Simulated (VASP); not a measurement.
Wanted: the native input for a VASP 6.6.1 run.

| Property | Result |
| --- | --- |
| Task | single point |
| Functional | PBE |
| Potentials or basis | VASP PAW PBE potentials, release 64 (In_d, Cu, O) |
| Cutoff | 600 eV |
| k mesh | 4 × 4 × 4 |
| Occupations | gaussian, width 0.1 eV |
| Spin | collinear spin |
| Starting moments | [0.0, 0.0, 0.0, 0.0, 1.0, 1.0, 1.0, 1.0, 0.0, 0.0, 0.0, 0.0] μB |
| Dipole correction | no |
| Further INCAR settings | ALGO = Normal; EDIFF = 1e-06; NBANDS = 76 |

The structure of InCuO lies in POSCAR:

```
InCuO
1.0
   -4.2203686038      4.2203686038      2.9835508709
    4.2203686038     -4.2203686038      2.9835508709
    4.2203686038      4.2203686038     -2.9835508709
In Cu O
4 4 4
Direct
    0.5017744191      0.2137659158      0.7119914967
    0.2102170776      0.4982255809      0.7119914967
    0.5017744191      0.7897829224      0.2880085033
    0.7862340842      0.4982255809      0.2880085033
    0.1526943210      0.8473056790      0.0000000000
    0.8473056790      0.8473056790      0.6946113581
    0.8473056790      0.1526943210      0.0000000000
    0.1526943210      0.1526943210      0.3053886419
    0.4087492671      0.1157658729      0.2929833942
    0.8842341271      0.5912507329      0.7070166058
    0.8227824787      0.1157658729      0.7070166058
    0.8842341271      0.1772175213      0.2929833942
```

One way to write it, as run:

INCAR

```
PREC = Accurate
ENCUT = 600
EDIFF = 1E-6
ISMEAR = 0
SIGMA = 0.1
LREAL = False
LASPH = True
NELM = 200
ALGO = Normal
ISIF = 2
LWAVE = False
LCHARG = False
ISPIN = 2
MAGMOM = 0 0 0 0 1 1 1 1 0 0 0 0
LORBIT = 11
LMAXMIX = 4
GGA = PE
NBANDS = 76
GGA_COMPAT = False
```

KPOINTS

```
Automatic mesh
0
Gamma
  4 4 4
```

Potentials or basis: VASP PAW PBE potentials, release 64 (In_d, Cu, O).

Run with:

```sh
$ cat potpaw_PBE.64/In_d/POTCAR potpaw_PBE.64/Cu/POTCAR potpaw_PBE.64/O/POTCAR > POTCAR
$ mpirun -np 1 vasp_std > vasp.out
```

Results of the run:

```json
{"Pressure": "0.2 GPa", "Largest force": "0.071 eV/Å", "Band gap on the k mesh": "0.53 eV", "Net moment": "0.00 μB per cell", "Valence electrons inside the program's atomic spheres": "In 11.25; Cu 9.97; O 4.96"}
```

Caveat: spin-orbit coupling is left out, which moves the levels of the heavy elements.

Wall time 39 min on 1 thread of Intel Xeon 8259CL, on a shared host, peak memory 0.75 GiB.
